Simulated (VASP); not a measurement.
A run of VASP 6.6.1 is set up as follows.

The input INCAR:

```
PREC = Accurate
ENCUT = 600
EDIFF = 1E-6
ISMEAR = 0
SIGMA = 0.01
LREAL = False
LASPH = True
NELM = 120
ALGO = Normal
ISIF = 2
LWAVE = False
LCHARG = True
GGA = PS
LELF = True
LVHAR = True
NBANDS = 11
GGA_COMPAT = False
```

The input KPOINTS:

```
Automatic mesh
0
Gamma
  6 6 6
```

File POSCAR:

```
MgSe
1.0
    0.0000000000      2.9982166146      2.9251005179
    2.9982166146      0.0000000000      2.9251005179
    2.9982166146      2.9982166146      0.0000000000
Mg Se
1 1
Direct
    0.0000000000      0.0000000000      0.0000000000
    0.2500000000      0.2500000000      0.2500000000
```

Potentials or basis: VASP PAW PBE potentials, release 64 (Mg, Se).

Command:

```console
$ cat potpaw_PBE.64/Mg/POTCAR potpaw_PBE.64/Se/POTCAR > POTCAR
$ mpirun -np 1 vasp_std > vasp.out
```

Question: Predict the pressure.

Answer: -0.3 GPa.

Question: What does it give for the band gap on the k mesh?

Answer: 2.45 eV.

Stress tensor (GPa, compression positive):
```
-0.39  0.00  0.00
 0.00 -0.39  0.00
 0.00  0.00  0.00
```

Caveat: the PAW data sets were made with another functional, which shifts forces and pressure a little.

Time and hardware: the PBEsol single point behind this (2 atoms in its input) needed 16 s of wall time on one MPI rank of AMD EPYC 9R45 (Zen 5). The host was shared with other jobs, which can slow a run.
